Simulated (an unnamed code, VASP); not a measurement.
**Two plane-wave programs on K2MgGaC6N6**

```
K Mg Ga C N
1.0
     0.00000    5.45071    5.45071
     5.45071    0.00000    5.45071
     5.45071    5.45071    0.00000
K Mg Ga C N
2 1 1 6 6
Direct
  0.25000 0.25000 0.25000
  0.75000 0.75000 0.75000
  0.50000 0.50000 0.50000
  0.00000 0.00000 0.00000
  0.80467 0.19533 0.19533
  0.19533 0.80467 0.19533
  0.19533 0.19533 0.80467
  0.19533 0.80467 0.80467
  0.80467 0.19533 0.80467
  0.80467 0.80467 0.19533
  0.69685 0.30315 0.30315
  0.30315 0.69685 0.30315
  0.30315 0.30315 0.69685
  0.30315 0.69685 0.69685
  0.69685 0.30315 0.69685
  0.69685 0.69685 0.30315
```

Alike in both runs: functional PBE; k mesh 6 × 6 × 6; occupations gaussian, width 0.1 eV; no spin polarisation.

The unnamed code relaxed the structure, and its values are those at the end. VASP's run is a single point on that final structure, the one shown.

|  | VASP | unnamed code |
| --- | --- | --- |
| version | VASP 6.6.1 | unnamed code |
| potentials or method | VASP PAW PBE potentials, release 64 (K_sv, Mg_sv, Ga_d, C, N) | scalar-relativistic, plane waves, PAW |
| plane-wave cutoff (eV) | 840 | 420 |
| valence electrons in the cell | 95 | 95 |

The unnamed code gave:

```
gap on the k mesh at the Fermi level (eV) : none
pressure (GPa)                            : 0.0
rms of the force components (eV/Å)        : 0.002
```

Question: What did VASP give for the same quantities?

Answer: gap on the k mesh at the Fermi level (eV): none; pressure (GPa): 0.4; rms of the force components (eV/Å): 0.179.

A gap of «none» marks a metal or a gap that the smearing closes. One of these differences is far larger than is usual between the two programs; its cause wasn't traced. With one functional, cell and mesh, what is left measures potentials, basis and numerics.

Noted on VASP's run: the standard files for N, O and F lose accuracy on very short bonds.

How long it took:

|  | unnamed code | VASP |
| --- | --- | --- |
| wall time | 210 s | not given |
| run on | 1 thread | 1 core |
| processor | Arm Neoverse N1 | Intel Xeon Platinum 8259CL (Skylake/Cascade Lake) |
| launch command | `dft run input.yaml --threads 1 --pin off --max-ram 2560MiB --backend cpu --events-out ev --progress --plain --runs-dir out` | `mpirun -np 1 vasp_std > vasp.out` |

Each time is that of a single run on a shared host, so it is rough. The unnamed code's time covers its whole relaxation, of 4 steps. The unnamed code was a development build. These times show the scale of the cost.
